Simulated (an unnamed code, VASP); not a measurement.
Sb2C3: VASP beside the unnamed code

```
Sb C
1.0
     3.84680    0.00000    0.00000
    -1.92340    3.33143    0.00000
     0.00000    0.00000    5.98500
Sb C
2 3
Cartesian
  0.0000 2.2210 1.4663
  1.9234 1.1105 4.5187
  0.0000 0.0000 0.0000
  0.0000 2.2210 3.8603
  1.9234 1.1105 2.1247
```

Alike in both runs: task relaxation of cell and atoms; functional PBE; k mesh 6 × 6 × 4; occupations gaussian, width 0.1 eV; no spin polarisation.

```csv
,VASP,unnamed code
version,VASP 6.6.1,unnamed code
potentials or method,"VASP PAW PBE potentials, release 64 (Sb, C)","scalar-relativistic, plane waves, PAW"
plane-wave cutoff (eV),600,420
valence electrons in the cell,22,42
```

The unnamed code gave:

- gap on the k mesh at the Fermi level, each at its own relaxed structure (eV): none
- relaxed volume (Å³/atom): 14.22
- relaxed length of the cell vector where the two differ most in proportion (Å): 3.415

Problem. What did VASP give for the same quantities?

Solution. gap on the k mesh at the Fermi level, each at its own relaxed structure (eV): none; relaxed volume (Å³/atom): 14.25; relaxed length of the cell vector where the two differ most in proportion (Å): 3.419.

A gap of «none» marks a metal or a gap that the smearing closes. VASP's potentials hold 22 valence electrons a cell and the unnamed code's 42, so a difference there can come from the potentials and not from the codes.

Spin-orbit coupling is off throughout.

Run times:

|  | VASP | unnamed code |
| --- | --- | --- |
| wall time | not given | 88 s |
| run on | 1 core | 1 thread |
| processor | Intel Xeon 8259CL | Intel Xeon at 2.5 GHz (Skylake/Cascade Lake) |
| launch command | `mpirun -np 1 vasp_std > vasp.out` | `dft run input.yaml --threads 1 --pin off --max-ram 2560MiB --backend cpu --events-out ev --progress --plain --runs-dir out` |

Each run was timed once on a shared host, so it is rough. The unnamed code's time covers its whole relaxation, of 14 steps. The unnamed code was a development build.
